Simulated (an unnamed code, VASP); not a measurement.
**Si4Ni2Cl: VASP beside the unnamed code**

```
Si Ni Cl
1.0
     3.80500    0.00000    0.00000
    -1.90250    3.29523    0.00000
     0.00000    0.00000   21.85772
Si Ni Cl
4 2 1
Direct
  0.00000 0.00000 0.18300
  0.33333 0.66667 0.25407
  0.66667 0.33333 0.32540
  0.00000 0.00000 0.39152
  0.66667 0.33333 0.21854
  0.33333 0.66667 0.35960
  0.00000 0.16667 0.50590
```

Alike in both runs: task single point; functional PBE; dispersion D3(BJ); k mesh 9 × 9 × 1; occupations gaussian, width 0.1 eV; no spin polarisation.

|  | VASP | unnamed code |
| --- | --- | --- |
| version | VASP 6.6.1 | unnamed code |
| potentials or method | VASP PAW PBE potentials, release 64 (Si, Ni, Cl) | scalar-relativistic, plane waves, PAW |
| plane-wave cutoff (eV) | 520 | 420 |
| valence electrons in the cell | 43 | 59 |

|  | VASP | unnamed code | unnamed code less VASP |
| --- | --- | --- | --- |
| gap on the k mesh at the Fermi level (eV) | none | none | - |
| rms of the force components (eV/Å) | 0.925 | 0.923 | -0.0023 |

A gap of «none» marks a metal or a gap that the smearing closes. VASP's potentials hold 43 valence electrons a cell and the unnamed code's 59, so a difference there can come from the potentials and not from the codes. The unnamed code's warnings: xc potential rough in thin density.

Run times:

- unnamed code: 40 s of wall time on 1 thread of an Intel Xeon 6975P-C (Granite Rapids), started by `dft run input.yaml --threads 1 --pin off --max-ram 3072MiB --backend cpu --events-out ev --progress --plain --runs-dir out`.

Each run was timed once on a shared host, so it is rough. A time includes anything else that the run computed. The unnamed code was a development build. These times show the scale of the cost.
